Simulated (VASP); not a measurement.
Input of a VASP 6.6.1 run:

The input INCAR:

```
SYSTEM = AgI
ALGO = Normal
EDIFF = 1E-7
EDIFFG = -0.005
ENCUT = 500
GGA_COMPAT = .FALSE.
IBRION = 2
ISIF = 3
ISMEAR = 0
LASPH = .TRUE.
LCHARG = .FALSE.
LREAL = .FALSE.
LWAVE = .FALSE.
NELM = 120
NELMIN = 4
NSW = 100
PREC = Accurate
SIGMA = 0.02
```

The input KPOINTS:

```
k-points
0
G
  8 8 8
  0 0 0
```

POSCAR

```
AgI
1.0
   -2.3945800000      2.3945800000      3.1947730000
    2.3945800000     -2.3945800000      3.1947730000
    2.3945800000      2.3945800000     -3.1947730000
Ag I
1 1
Direct
    0.2500000000      0.7500000000      0.5000000000
    0.0000000000      0.0000000000      0.0000000000
```

Potentials or basis: VASP PAW LDA potentials, release 64 (Ag, I).

Launch:

```console
$ cat potpaw_LDA.64/Ag/POTCAR potpaw_LDA.64/I/POTCAR > POTCAR
$ mpirun -np 1 vasp_std > vasp.out
```

Task: Predict the space group after relaxing (to 0.05 Å).

Result: F-43m (No. 216).

Task: Predict the relaxed cell.

Result: a = 4.489 Å, b = 4.489 Å, c = 4.489 Å, α = 120.01°, β = 120.01°, γ = 89.97°.

Task: Predict the band gap on the k mesh.

Result: 1.09 eV, direct.

Task: What does it give for the relaxed volume?

Result: 31.97 Å³/atom.

Step by step:
```csv
step,energy change (eV),largest force (eV/Å),pressure (GPa),volume (Å³)
1,0.0000,0.0000,-3.94,73.28
2,-0.1351,0.0000,-0.17,64.13
3,-0.1353,0.0000,0.00,63.85
4,-0.1356,0.0000,0.01,63.86
5,-0.1364,0.0000,0.00,63.90
6,-0.1374,0.0000,-0.02,63.96
7,-0.1372,0.0000,-0.06,64.02
8,-0.1377,0.0000,-0.03,63.99
9,-0.1377,0.0000,-0.03,63.99
10,-0.1376,0.0000,0.11,63.75
11,-0.1377,0.0000,0.01,63.95
```

Caveat: spin-orbit coupling is left out, which moves the levels of the heavy elements. As with any semilocal functional, this LDA gap is likely too small.

The LDA cell relaxation behind this (2 atoms in its input) needed 3.1 min of wall time on one MPI rank of Intel Xeon 6975P-C (Granite Rapids). The host was shared with other jobs, which can slow a run.
